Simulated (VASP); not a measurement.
Input of a VASP 6.6.1 run:

File INCAR:

```
ALGO     = Normal         # electronic algorithm
EDIFF    = 1E-7           # SCF threshold, eV
ENCUT    = 520            # plane-wave cutoff, eV
GGA      = PE             # functional
ISIF     = 2              # what is computed and relaxed
ISMEAR   = 0              # smearing method
LASPH    = True           # aspherical terms in the spheres
LCHARG   = True           # write CHGCAR
LELF     = True           # ELF
LREAL    = False          # projectors in reciprocal space
LVHAR    = True         
LWAVE    = False          # write WAVECAR
NBANDS   = 31             # bands
NELM     = 80             # most SCF steps
PREC     = Accurate       # precision mode
SIGMA    = 0.1            # smearing width, eV
```

The input KPOINTS:

```
k-points
0
Gamma
  6 6 6
```

POSCAR

```
MgCd2S3
1.0
   -2.0002748900      2.0002748900      8.4864476400
    2.0002748900     -2.0002748900      8.4864476400
    2.0002748900      2.0002748900     -8.4864476400
Mg Cd S
1 2 3
Direct
    0.0000000000      0.0000000000      0.0000000000
    0.3333333300      0.3333333300      0.0000000000
    0.6666666700      0.6666666700      0.0000000000
    0.2500000000      0.7500000000      0.5000000000
    0.5833333300      0.0833333300      0.5000000000
    0.9166666700      0.4166666700      0.5000000000
```

Potentials or basis: VASP PAW PBE potentials, release 64 (Mg, Cd, S).

Command:

```bash
$ cat potpaw_PBE.64/Mg/POTCAR potpaw_PBE.64/Cd/POTCAR potpaw_PBE.64/S/POTCAR > POTCAR
$ mpirun -np 1 vasp_std > vasp.out
```

(1) Predict the pressure.

(2) Estimate the band gap on the k mesh.

(3) Estimate the largest force.

Results:

(1) 7.5 GPa.

(2) 1.95 eV.

(3) 0.965 eV/Å.

Caveat: the cell stands under pressure.

Run time: the PBE single point behind this (6 atoms in its input) took 7.6 min (wall time) on one MPI rank of Intel Xeon 6975P-C (Granite Rapids). The host was shared, so the time is rough.
